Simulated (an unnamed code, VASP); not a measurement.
## One calculation of InSe2, two programs

```
In Se
1.0
     3.89489    0.00000    0.00000
     0.00000    3.89489    0.00000
     0.00000    0.00000    9.62623
In Se
2 4
Direct
  0.00000 0.50000 0.70647
  0.50000 0.00000 0.29353
  0.00000 0.50000 0.36621
  0.50000 0.00000 0.63379
  0.00000 0.00000 0.00000
  0.50000 0.50000 0.00000
```

Alike in both runs: task relaxation of cell and atoms; functional PBE; k mesh 10 × 10 × 4; occupations gaussian, width 0.1 eV; no spin polarisation.

|  | VASP | unnamed code |
| --- | --- | --- |
| version | VASP 6.6.1 | unnamed code |
| potentials or method | VASP PAW PBE potentials, release 64 (In_d, Se) | scalar-relativistic, plane waves, PAW |
| plane-wave cutoff (eV) | 600 | 420 |
| valence electrons in the cell | 50 | 90 |

|  | VASP | unnamed code | unnamed code less VASP |
| --- | --- | --- | --- |
| gap on the k mesh at the Fermi level, each at its own relaxed structure (eV) | none | none | - |
| relaxed volume (Å³/atom) | 24.54 | 24.51 | -0.031 |
| relaxed length of the cell vector where the two differ most in proportion (Å) | 9.749 | 9.733 | -0.0160 |

A gap of «none» marks a metal or a gap that the smearing closes. VASP's potentials hold 50 valence electrons a cell and the unnamed code's 90, so a difference there can come from the potentials and not from the codes.

Cost of the runs:

- unnamed code: 86 s of wall time on 2 threads of an AMD EPYC 7R43 (Zen 3), started by `dft run input.yaml --threads 2 --pin off --max-ram 5120MiB --backend cpu --events-out ev --progress --plain --runs-dir out`.

Each run was timed once on a shared host, so it is rough. The unnamed code's time covers its whole relaxation, of 5 steps. The unnamed code was a development build.
